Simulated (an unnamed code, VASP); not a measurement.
## Ir in VASP and in the unnamed code

Contents of INCAR:

```
SYSTEM = Ir
PREC = Accurate ; ENCUT = 600
EDIFF = 1E-6 ; ISMEAR = -1
SIGMA = 0.1 ; LREAL = .False.
LASPH = .True. ; NELM = 60
ALGO = Normal ; ISIF = 3
LWAVE = .False. ; LCHARG = .False.
IBRION = 2 ; NSW = 80
EDIFFG = -0.01
```

KPOINTS

```
regular mesh
0
Gamma
  14 14 14
  0 0 0
```

The input POSCAR:

```
Ir
1.0
    0.0000000000      1.9197000000      1.9197000000
    1.9197000000      0.0000000000      1.9197000000
    1.9197000000      1.9197000000      0.0000000000
Ir
1
Direct
    0.0000000000      0.0000000000      0.0000000000
```

Input for the unnamed code:

```yaml
crystal:
  lattice:
    - [0.0, 1.9197, 1.9197]
    - [1.9197, 0.0, 1.9197]
    - [1.9197, 1.9197, 0.0]
  atoms:
    - { symbol: Ir, position: [0.0, 0.0, 0.0] }
hamiltonian:
  xc: lda
  pseudopotentials:
    kind: paw
    paw:
      Ir: "pseudopotentials/Ir.paw"
basis:
  ecutwfc: 420
  fft_grid_basis: typed
kpoints:
  mp_grid: { grid: [14, 14, 14], shift: [0, 0, 0] }
magnetization:
  spin_polarized: false
scf:
  occupations: { method: fermi_dirac, width: 0.1 }
relax:
  max_steps: 60
  f_tol: 0.01
  cell: {}
```

Alike in both runs: task relaxation of cell and atoms; functional LDA; k mesh 14 × 14 × 14; occupations fermi-dirac, width 0.1 eV; no spin polarisation.

|  | VASP | unnamed code |
| --- | --- | --- |
| version | VASP 6.6.1 | unnamed code |
| potentials or method | VASP PAW LDA potentials, release 64 (Ir), cutoff 600 eV | plane waves (420 eV) with PAW, scalar-relativistic |
| valence electrons in the cell | 9 | 17 |

```tsv
	VASP	unnamed code	unnamed code less VASP
relaxed volume (Å³/atom)	13.94	13.85	-0.093
relaxed cell length with the largest relative difference (Å)	2.702	2.696	-0.0060
```

LDA's correlation is that of Perdew and Zunger in VASP and of Perdew and Wang (1992) in the unnamed code. VASP's potentials hold 9 valence electrons a cell and the unnamed code's 17, so a difference there can come from the potentials and not from the codes.

Neither program's run includes spin-orbit coupling.
